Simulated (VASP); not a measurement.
**CoPtO2: single point with LDA**

Crystal: CoPtO2.

```
Pt Co O
1.0
     1.39318    0.80435    5.85912
    -1.39318    0.80435    5.85912
     0.00000   -1.60871    5.85912
Pt Co O
1 1 2
Direct
  0.00000 0.00000 0.00000
  0.50000 0.50000 0.50000
  0.11224 0.11224 0.11224
  0.88776 0.88776 0.88776
```

| Quantity | Value |
| --- | --- |
| Program | VASP 6.6.1 |
| Task | single point |
| Functional | LDA |
| Potentials or basis | VASP PAW LDA potentials, release 64 (Pt, Co, O) |
| Cutoff | 520 eV |
| k mesh | 11 × 11 × 11 |
| Occupations | fermi-dirac, width 0.05 eV |
| Spin | collinear spin, ferromagnetic start |
| Starting moments | [0.0, 2.0, 0.0, 0.0] μB |

```yaml
Pressure: -0.2 GPa
Largest_force: 0.014 eV/Å
Net_moment: 0.00 μB per cell
Valence_electrons_inside_the_program's_atomic_spheres: Pt 9.34; Co 8.63; O 5.01
```

Forces on the atoms (eV/Å):
```
Pt   0.000  0.000  0.000
Co   0.000  0.000  0.000
O    0.000  0.000  0.014
O    0.000  0.000 -0.014
```

Levels at points of the mesh, in eV from the Fermi level:
Spin up:
| k point | band 13 | band 14 | band 15 | band 16 | band 17 | band 18 | band 19 | band 20 |
| --- | --- | --- | --- | --- | --- | --- | --- | --- |
| (0.00, 0.00, 0.00) | -2.06 | -1.77 | -1.77 | -1.60 | 1.85 | 1.85 | 2.95 | 5.33 |
Spin down:
| k point | band 12 | band 13 | band 14 | band 15 | band 16 | band 17 | band 18 | band 19 | band 20 | band 21 |
| --- | --- | --- | --- | --- | --- | --- | --- | --- | --- | --- |
| (0.00, 0.00, 0.00) | -2.06 | -2.06 | -1.77 | -1.77 | -1.60 | 1.85 | 1.85 | 2.95 | 5.33 | 9.18 |

It took 13 min on 1 thread of Intel(R) Xeon(R) 6975P-C (Granite Rapids), on a shared host, peak memory 0.46 GiB.

Caveat: the moments typed at the start vanished in this run; spin-orbit coupling is left out, which moves the levels of the heavy elements; semilocal functionals often make such compounds metallic where correlation or magnetic order opens a gap, which also shifts bond lengths. With open d or f shells a metallic result of LDA can be an artefact of self-interaction; +U or a hybrid may open a gap.
